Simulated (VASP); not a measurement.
Ni, 9 atoms in the cell. The cell holds a wire or tube with vacuum around it, 9 atoms: a = 12.600 Å, b = 11.800 Å, c = 6.094 Å, α = 90.00°, β = 90.00°, γ = 90.00°. 

* Program: VASP 6.6.1
* Task: single point
* Functional: PBE
* Potentials or basis: VASP PAW PBE potentials, release 64 (Ni)
* Cutoff: 520 eV
* k mesh: 1 × 1 × 9
* Occupations: gaussian, width 0.05 eV
* Spin: collinear spin, ferromagnetic start
* Starting moments: [0.75, 0.75, 0.75, 0.75, 0.75, 0.75, 0.75, 0.75, 0.75] μB
* Dipole correction: no
* Further INCAR settings: ALGO = Normal; EDIFF = 1e-07; NBANDS = 59

Potentials or basis: VASP PAW PBE potentials, release 64 (Ni).

Launch:

```console
$ cat potpaw_PBE.64/Ni/POTCAR > POTCAR
$ mpirun -np 1 vasp_std > vasp.out
```

Hardware: 1 thread of Intel(R) Xeon(R) 6975P-C (Granite Rapids) (shared host).

Problem. Estimate the wall time of this run.

Solution. Wall time 22 min on 1 thread of Intel(R) Xeon(R) 6975P-C (Granite Rapids) (shared host), peak memory 1.3 GiB. Counts: scf iterations 42, k points 5.
